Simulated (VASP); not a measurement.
The system is ZrH2.

```xyz
3
Lattice="0.0000 2.4092 2.4092 2.4092 0.0000 2.4092 2.4092 2.4092 0.0000" Properties=species:S:1:pos:R:3 pbc="T T T"
Zr    0.0000    0.0000    0.0000
H     3.6138    3.6138    3.6138
H     1.2046    1.2046    1.2046
```

```yaml
Program: VASP 6.6.1
Task: relaxation of cell and atoms
Functional: LDA
Potentials_or_basis: VASP PAW LDA potentials, release 64 (Zr_sv, H)
Cutoff: 500 eV
k_mesh: 9 × 9 × 9
Occupations: fermi-dirac, width 0.1 eV
Spin: no spin polarisation
```

At the start: pressure -6.7 GPa; volume 9.32 Å³/atom.

**Question.** How do energy, volume and symmetry change on relaxing?

**Answer.** Over 3 steps the energy falls by 10.0 meV/atom and the volume is 8.87 Å³/atom (-4.9 %); space group Fm-3m (No. 225, to 0.1 Å) before and after.

Step by step:
| step | energy change (eV) | largest force (eV/Å) | pressure (GPa) | volume (Å³) |
| --- | --- | --- | --- | --- |
| 1 | 0.0000 | 0.0000 | -6.74 | 27.97 |
| 2 | -0.0292 | 0.0000 | 1.11 | 26.41 |
| 3 | -0.0299 | 0.0000 | 0.01 | 26.60 |

Final structure:
```xyz
3
Lattice="0.0000 2.3694 2.3694 2.3694 0.0000 2.3694 2.3694 2.3694 0.0000" Properties=species:S:1:pos:R:3 pbc="T T T"
Zr    0.0000    0.0000    0.0000
H     3.5541    3.5541    3.5541
H     1.1847    1.1847    1.1847
```

Cost: the LDA cell relaxation behind this (3 atoms in its input) needed 19 s of wall time on one MPI rank of Intel Xeon Platinum 8559C (Emerald Rapids). Command: `mpirun -np 1 vasp_std > vasp.out`. The host was shared with other jobs.
